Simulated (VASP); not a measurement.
# SiO2 (P1) in VASP: single point with r2SCAN

Aim: the single point of SiO2 with r2SCAN.

Program: VASP 6.6.1. These are calculated values, not measurements. Logs are shortened: lines on timing, memory, paths and dates and some standing lists are left out, and cuts for length are marked.

### 1 The cell of the first run

The typed cell holds 18 atoms: a = 6.463 Å, b = 6.463 Å, c = 6.463 Å, α = 90.00°, β = 90.00°, γ = 90.00°.

### 2 Single point, r2SCAN, collinear spin

POSCAR

```
SiO2
1.0
    6.4633040000      0.0000000000      0.0000000000
    0.0000000000      6.4633040000      0.0000000000
    0.0000000000      0.0000000000      6.4633040000
O Si
12 6
Direct
    0.1992021000      0.3020436000      0.3342621000
    0.3253442000      0.9569607000      0.1956048000
    0.7099134000      0.4173075000      0.8017661000
    0.2152154000      0.0068166000      0.8721281000
    0.0806827000      0.7159598000      0.1184185000
    0.5000493000      0.2214816000      0.7394349000
    0.9940852000      0.8133609000      0.4390977000
    0.7715385000      0.8720686000      0.7762568000
    0.5503143000      0.8108835000      0.5676949000
    0.6036462000      0.1397934000      0.9647180000
    0.5135857000      0.3882081000      0.4739774000
    0.9487787000      0.1852584000      0.0295132000
    0.4413417000      0.4069164000      0.9610823000
    0.4474925000      0.1035356000      0.3625147000
    0.2453084000      0.5424423000      0.2189086000
    0.7460453000      0.1871113000      0.3119373000
    0.7703997000      0.6938235000      0.1299335000
    0.0815726000      0.8020652000      0.7967187000
```

INCAR.step1

```
SYSTEM = SiO2
ALGO     = Normal         ! electronic algorithm
EDIFF    = 1E-5           ! SCF threshold, eV
ENCUT    = 660            ! plane-wave cutoff, eV
GGA      = PE             ! functional
GGA_COMPAT= .FALSE.      
ISMEAR   = 0              ! smearing method
ISPIN    = 2              ! spin polarisation
LASPH    = .TRUE.         ! aspherical terms in the spheres
LCHARG   = .FALSE.        ! write CHGCAR
LREAL    = .FALSE.        ! projectors in reciprocal space
LWAVE    = .TRUE.         ! write WAVECAR
MAGMOM   = 0.111 0.111 0.111 0.111 0.111 0.111 0.111 0.111 0.111 0.111 0.111 0.111 0.111 0.111 0.111 0.111 0.111 0.111 ! initial moments
NBANDS   = 67             ! bands
NELM     = 200            ! most SCF steps
PREC     = Accurate       ! precision mode
SIGMA    = 0.05           ! smearing width, eV
```

INCAR.step2

```
SYSTEM = SiO2
ALGO     = Normal         ! electronic algorithm
EDIFF    = 1E-6           ! SCF threshold, eV
ENCUT    = 660            ! plane-wave cutoff, eV
GGA_COMPAT= .FALSE.      
ISIF     = 2              ! what is computed and relaxed
ISMEAR   = 0              ! smearing method
ISPIN    = 2              ! spin polarisation
ISTART   = 1            
LASPH    = .TRUE.         ! aspherical terms in the spheres
LCHARG   = .FALSE.        ! write CHGCAR
LMIXTAU  = .TRUE.       
LORBIT   = 11             ! projections on sites
LREAL    = .FALSE.        ! projectors in reciprocal space
LWAVE    = .FALSE.        ! write WAVECAR
MAGMOM   = 0.111 0.111 0.111 0.111 0.111 0.111 0.111 0.111 0.111 0.111 0.111 0.111 0.111 0.111 0.111 0.111 0.111 0.111 ! initial moments
METAGGA  = R2SCAN         ! meta-GGA
NBANDS   = 67             ! bands
NELM     = 200            ! most SCF steps
PREC     = Accurate       ! precision mode
SIGMA    = 0.05           ! smearing width, eV
```

KPOINTS

```
k-points
0
G
  1 1 1
  0 0 0
```

Potentials or basis: VASP PAW PBE potentials, release 64 (O, Si).

Run with:

```bash
cat potpaw_PBE.64/O/POTCAR potpaw_PBE.64/Si/POTCAR > POTCAR
cp INCAR.step1 INCAR
mpirun -np 1 vasp_gam > vasp.out
cp INCAR.step2 INCAR
mpirun -np 1 vasp_gam > vasp.out
```

OUTCAR:

```text
SYSTEM = SiO2
   EDIFF = 1E-6
   ENCUT = 660
   ISIF = 2
   ISMEAR = 0
   ISPIN = 2
   ISTART = 1
   LASPH = .TRUE.
   LORBIT = 11
   LREAL = .FALSE.
   METAGGA = R2SCAN
   NELM = 200
   PREC = Accurate

 ion  position               nearest neighbor table
   1  0.199  0.302  0.334-  15 1.75  14 2.06
   2  0.325  0.957  0.196-  14 1.64
   3  0.710  0.417  0.802-   6 1.90  13 2.02
   4  0.215  0.007  0.872-  18 1.65
   5  0.081  0.716  0.118-  15 1.68  17 2.01  18 2.15
   6  0.500  0.221  0.739-  10 1.69   3 1.90  13 1.91
   7  0.994  0.813  0.439-  18 2.38
   8  0.772  0.872  0.776-  18 2.06
   9  0.550  0.811  0.568-  14 2.40
  10  0.604  0.140  0.965-   6 1.69  13 2.02  16 2.44
  11  0.514  0.388  0.474-  14 2.02  16 2.25
  12  0.949  0.185  0.030-  16 2.25
  13  0.441  0.407  0.961-   6 1.91   3 2.02  10 2.02  15 2.27  17 3.03
  14  0.447  0.104  0.363-   2 1.64  11 2.02  16 2.03   1 2.06   9 2.40
  15  0.245  0.542  0.219-   5 1.68   1 1.75  13 2.27
  16  0.746  0.187  0.312-  14 2.03  11 2.25  12 2.25  10 2.44
  17  0.770  0.694  0.130-   5 2.01  13 3.03  18 3.03
  18  0.082  0.802  0.797-   4 1.65   8 2.06   5 2.15   7 2.38  17 3.03

  LATTYP: Found a simple cubic cell.
 ALAT       =     6.4633040000

  Lattice vectors:

 A1 = (   6.4633040000,   0.0000000000,   0.0000000000)
 A2 = (   0.0000000000,   6.4633040000,   0.0000000000)
 A3 = (   0.0000000000,   0.0000000000,   6.4633040000)

Analysis of symmetry for initial positions (statically):
=====================================================================
 Subroutine PRICEL returns:
 Original cell was already a primitive cell.

 Routine SETGRP: Setting up the symmetry group for a
 simple cubic supercell.

 Subroutine GETGRP returns: Found  1 space group operations
 (whereof  1 operations were pure point group operations)
 out of a pool of 48 trial point group operations.

The static configuration has the point symmetry C_1 .

Analysis of symmetry for dynamics (positions and initial velocities):
=====================================================================
 Subroutine PRICEL returns:
 Original cell was already a primitive cell.

 Routine SETGRP: Setting up the symmetry group for a
 simple cubic supercell.

 Subroutine GETGRP returns: Found  1 space group operations
 (whereof  1 operations were pure point group operations)
 out of a pool of 48 trial point group operations.

The dynamic configuration has the point symmetry C_1 .

Analysis of structural, dynamic, and magnetic symmetry:
=====================================================================
 Subroutine PRICEL returns:
 Original cell was already a primitive cell.

 Routine SETGRP: Setting up the symmetry group for a
 simple cubic supercell.

 Subroutine GETGRP returns: Found  1 space group operations
 (whereof  1 operations were pure point group operations)
 out of a pool of 48 trial point group operations.

The overall configuration has the point symmetry C_1 .

 Subroutine INISYM returns: Found  1 space group operations
 (whereof  1 operations are pure point group operations),
 and found     1 'primitive' translations

----------------------------------------------------------------------------------------

                                     Primitive cell

  volume of cell :     270.0000

  direct lattice vectors                    reciprocal lattice vectors
     6.463304000  0.000000000  0.000000000     0.154719629  0.000000000  0.000000000
     0.000000000  6.463304000  0.000000000     0.000000000  0.154719629  0.000000000
     0.000000000  0.000000000  6.463304000     0.000000000  0.000000000  0.154719629

  length of vectors
     6.463304000  6.463304000  6.463304000     0.154719629  0.154719629  0.154719629

  position of ions in fractional coordinates (direct lattice)
     0.199202100  0.302043600  0.334262100
     0.325344200  0.956960700  0.195604800
     0.709913400  0.417307500  0.801766100
     0.215215400  0.006816600  0.872128100
     0.080682700  0.715959800  0.118418500
     0.500049300  0.221481600  0.739434900
[... 10 lines left out ...]
     0.770399700  0.693823500  0.129933500
     0.081572600  0.802065200  0.796718700

  ion indices of the primitive-cell ions
   primitive index   ion index
                 1           1
                 2           2
                 3           3
                 4           4
                 5           5
                 6           6
[... 10 lines left out ...]
                17          17
                18          18

----------------------------------------------------------------------------------------

 KPOINTS: k-points

Automatic generation of k-mesh.
 Grid dimensions read from file:
 generate k-points for:    1    1    1

 Generating k-lattice:

  Cartesian coordinates                     Fractional coordinates (reciprocal lattice)
     0.154719629  0.000000000  0.000000000     1.000000000  0.000000000  0.000000000
     0.000000000  0.154719629  0.000000000     0.000000000  1.000000000  0.000000000
     0.000000000  0.000000000  0.154719629     0.000000000  0.000000000  1.000000000

  Length of vectors
     0.154719629  0.154719629  0.154719629

  Shift w.r.t. Gamma in fractional coordinates (k-lattice)
     0.000000000  0.000000000  0.000000000

 Subroutine IBZKPT returns following result:
 ===========================================

 Found      1 irreducible k-points:

 Following reciprocal coordinates:
            Coordinates               Weight
  0.000000  0.000000  0.000000      1.000000
   k-points           NKPTS =      1   k-points in BZ     NKDIM =      1   number of bands    NBANDS=     67
   number of dos      NEDOS =    301   number of ions     NIONS =     18
   total plane-waves  NPLWV = 157464
   dimension x,y,z NGX =    54 NGY =   54 NGZ =   54
   dimension x,y,z NGXF=   108 NGYF=  108 NGZF=  108
   ions per type =              12   6
   NGX,Y,Z   is equivalent  to a cutoff of  13.89, 13.89, 13.89 a.u.
   NGXF,Y,Z  is equivalent  to a cutoff of  27.78, 27.78, 27.78 a.u.
 SYSTEM =  SiO2
   PREC   = accura    normal or accurate (medium, high low for compatibility)
   ISTART =      1    job   : 0-new  1-cont  2-samecut
   ICHARG =      0    charge: 1-file 2-atom 10-const
   ISPIN  =      2    spin polarized calculation?
   LNONCOLLINEAR =      F non collinear calculations
   LSORBIT =      F    spin-orbit coupling
   LASPH  =      T    aspherical Exc in radial PAW
   ENCUT  =  660.0 eV  48.51 Ry    6.96 a.u.  13.54 13.54 13.54*2*pi/ulx,y,z
   NELM   =    200;   NELMIN=  2; NELMDL=  0     # of ELM steps
   EDIFF  = 0.1E-05   stopping-criterion for ELM
   LREAL  =      F    real-space projection
   EDIFFG = 0.1E-04   stopping-criterion for IOM
   NSW    =      0    number of steps for IOM
   IBRION =     -1    ionic relax: 0-MD 1-quasi-New 2-CG
   NFREE  =      0    steps in history (QN), initial steepest desc. (CG)
   ISIF   =      2    stress and relaxation
   ISYM   =      2    0-nonsym 1-usesym 2-fastsym
   POTIM  = 0.5000    time-step for ionic-motion
   TEBEG  =    0.0;   TEEND  =   0.0 temperature during run
   PSTRESS=    0.0 pullay stress
   NELECT =      96.0000    total number of electrons
   NUPDOWN=      -1.0000    fix difference up-down
   EMIN   =  10.00;   EMAX   =-10.00  energy-range for DOS
   EFERMI =   0.00;   METHOD = LEGACY
   ISMEAR =     0;   SIGMA  =   0.05  broadening in eV -4-tet -1-fermi 0-gaus
   EFERMI_NEDOS =   21; number of points for ismear=-14 and -15
   IALGO  =     38    algorithm
   IMIX   =      4    mixing-type and parameters
     AMIX     =   0.40;   BMIX     =  1.00
     AMIX_MAG =   1.60;   BMIX_MAG =  1.00
  volume/ion in A,a.u.               =      15.00       101.22
  Fermi-wavevector in a.u.,A,eV,Ry     =   1.159785  2.191675 18.301200  1.345100
  Thomas-Fermi vector in A             =   2.296374
   LORBIT       =     11    0 simple, 1 ext, 2 COOP (PROOUT), +10 PAW based schemes
   METAGGA = R2SCAN    functional components
   LHFCALC =     F    Hartree Fock is set to
   AEXX    =    0.0000 exact exchange contribution
   IVDW    =     0    specifies the selected vdW correction
   LEPSILON=     F    determine dielectric tensor
   LRPA    =     F    only Hartree local field effects (RPA)
 spin polarized calculation
 Gauss-broadening in eV      SIGMA  =   0.05
  energy-cutoff  :      660.00
  volume of cell :      270.00
 maximum number of plane-waves:      5198
 NGX is ok and might be reduce to    54
   NGX = 27   NGY = 27   NGZ = 27

 number of electron      96.0000001 magnetization      -0.0075540

 number of electron      96.0000001 magnetization       0.0846165

 Free energy of the ion-electron system (eV)
  ---------------------------------------------------
  ext. energy  EPLUGINS =         0.00000000
  ---------------------------------------------------
  free energy    TOTEN  =      -115.74593916 eV

  energy without entropy =     -115.73566317  energy(sigma->0) =     -115.74080116

 E-fermi :   1.8240     XC(G=0):  -9.6092

 val. band max:        1.7720082835   @ k =   0.0000   0.0000   0.0000
 cond. band min:       1.8870484625   @ k =   0.0000   0.0000   0.0000
 fundamental gap:      0.1150401789
 Fermi energy:         1.8240338496

 spin component 1

 k-point     1 :       0.0000    0.0000    0.0000
  band No.  band energies     occupation
      1     -20.7983      1.00000
      2     -19.7014      1.00000
      3     -18.2173      1.00000
      4     -17.3023      1.00000
      5     -17.0202      1.00000
      6     -16.8307      1.00000
[... 52 lines left out ...]
     59       4.9945      0.00000
     60       5.2722      0.00000
 Fermi energy:         1.8240338496

 spin component 2

 k-point     1 :       0.0000    0.0000    0.0000
  band No.  band energies     occupation
      1     -21.1029      1.00000
      2     -19.5730      1.00000
      3     -18.0953      1.00000
      4     -17.6731      1.00000
      5     -17.0650      1.00000
      6     -17.0018      1.00000
[... 52 lines left out ...]
     59       4.9547      0.00000
     60       5.4261      0.00000
 [bands above 60 left out]

------------------------ aborting loop because EDIFF is reached ----------------------------------------

  FORCE on cell =-STRESS in cart. coord.  units (eV):
  Direction    XX          YY          ZZ          XY          YZ          ZX
  --------------------------------------------------------------------------------------
  -------------------------------------------------------------------------------------
  Total      -14.8930798    -28.2350683    -22.2793855     13.9932886     -1.1935454     -3.7792046
  in kB      -88.3753911   -167.5466216   -132.2056573     83.0360390     -7.0824869    -22.4257636
  external PRESSURE =    -129.3758900 kB  Pullay stress =       0.0000000 kB

 VOLUME and BASIS-vectors are now :
 -----------------------------------------------------------------------------
  energy-cutoff  :      660.00
  volume of cell :      270.00
      direct lattice vectors                 reciprocal lattice vectors
     6.463304000  0.000000000  0.000000000     0.154719629  0.000000000  0.000000000
     0.000000000  6.463304000  0.000000000     0.000000000  0.154719629  0.000000000
     0.000000000  0.000000000  6.463304000     0.000000000  0.000000000  0.154719629

 POSITION                                       TOTAL-FORCE (eV/Angst)
 -----------------------------------------------------------------------------------
      1.28750      1.95220      2.16044        -0.099482      2.611138     -2.019142
      2.10280      6.18513      1.26425         2.702196     -0.054935      2.154410
      4.58839      2.69719      5.18206        -2.924665      1.932005      1.758820
      1.39100      0.04406      5.63683        -1.810237     -1.267925     -1.625473
      0.52148      4.62747      0.76537        -2.336991     -2.617819     -2.401187
      3.23197      1.43150      4.77919        -0.074414      0.583199      1.627281
[... 10 lines left out ...]
      4.97933      4.48439      0.83980         2.763139      1.023795      0.669136
      0.52723      5.18399      5.14944        -1.683629      2.877601     -1.396671
 -----------------------------------------------------------------------------------
    total drift:                                0.015850      0.000693     -0.014296

  FREE ENERGIE OF THE ION-ELECTRON SYSTEM (eV)
  ---------------------------------------------------
  free  energy   TOTEN  =      -115.7459391634 eV

  energy  without entropy=     -115.7356631652  energy(sigma->0) =     -115.74080116

 total charge

# of ion       s       p       d       tot
------------------------------------------
    1        1.585   3.382   0.000   4.967
    2        1.611   3.337   0.000   4.948
    3        1.624   3.120   0.000   4.744
    4        1.605   3.318   0.000   4.924
    5        1.598   3.456   0.000   5.054
    6        1.648   3.088   0.000   4.736
[... 10 lines left out ...]
   17        0.946   0.408   0.000   1.354
   18        0.743   0.662   0.000   1.406
--------------------------------------------------
tot         24.115  42.292   0.000  66.407

 magnetization (x)

# of ion       s       p       d       tot
------------------------------------------
    1        0.000   0.122   0.000   0.123
    2       -0.007  -0.413   0.000  -0.420
    3        0.002   0.087   0.000   0.089
    4       -0.005  -0.142   0.000  -0.147
    5       -0.001   0.081   0.000   0.080
    6       -0.002  -0.102   0.000  -0.105
[... 10 lines left out ...]
   17       -0.007  -0.003   0.000  -0.011
   18        0.036   0.050   0.000   0.085
--------------------------------------------------
tot          0.028  -0.019   0.000   0.010
```

Run time: 18 min. Hardware: 1 thread of Intel Xeon Platinum 8375C at 2.90GHz (Ice Lake), shared host; peak memory 0.63 GiB.

Results:

| Quantity | Value |
| --- | --- |
| Free energy | -115.7459 eV |
| Pressure | -12.9 GPa |
| Largest force | 8.175 eV/Å |
| Net moment | 0.08 μB per cell |
| Site moments | O +0.12, -0.42, +0.09, -0.15, +0.08, -0.10, +0.14, +0.23, -0.05, -0.32, +0.22, +0.17; Si +0.03, +0.04, -0.17, -0.01, +0.09 (each value once) μB |
| Valence electrons inside the program's atomic spheres | O 4.97, 4.95, 4.74, 4.92, 5.05, 4.72, 4.67, 4.76, 4.81 (each value once); Si 1.43, 1.52, 1.45, 1.50, 1.35, 1.41 |

Forces on the atoms (eV/Å):
```
O   -0.099  2.611 -2.019
O    2.702 -0.055  2.154
O   -2.925  1.932  1.759
O   -1.810 -1.268 -1.625
O   -2.337 -2.618 -2.401
O   -0.074  0.583  1.627
O   -0.306 -0.459  1.451
O    2.266 -1.635  1.097
O    0.262  1.623 -0.066
O   -2.769  1.445  1.691
O    1.943 -2.472 -3.050
O   -1.800  0.275  3.343
Si   5.546 -3.500 -4.881
Si  -6.380 -0.529  1.333
Si  -1.927 -1.666  2.913
Si   6.630  1.831 -2.598
Si   2.763  1.024  0.669
Si  -1.684  2.878 -1.397
```

Stress tensor (GPa, compression positive):
```
 -8.84   8.30  -2.24
  8.30 -16.75  -0.71
 -2.24  -0.71 -13.22
```

Levels at points of the mesh, in eV from the Fermi level:
Spin up:
```
           k point  band 44  band 45  band 46  band 47  band 48  band 49  band 50  band 51  band 52  band 53
(0.00, 0.00, 0.00)    -1.02    -0.79    -0.63    -0.48    -0.22     0.06     0.20     0.41     0.62     0.74
```
Spin down:
```tsv
k point	band 46	band 47	band 48	band 49	band 50	band 51
(0.00, 0.00, 0.00)	-0.65	-0.56	-0.05	0.06	0.32	0.52
```

Caveat: the k points lie up to 0.97 Å⁻¹ apart, too coarse for converged energies, forces and pressures; the PAW data sets were made with another functional, which shifts forces and pressure a little.
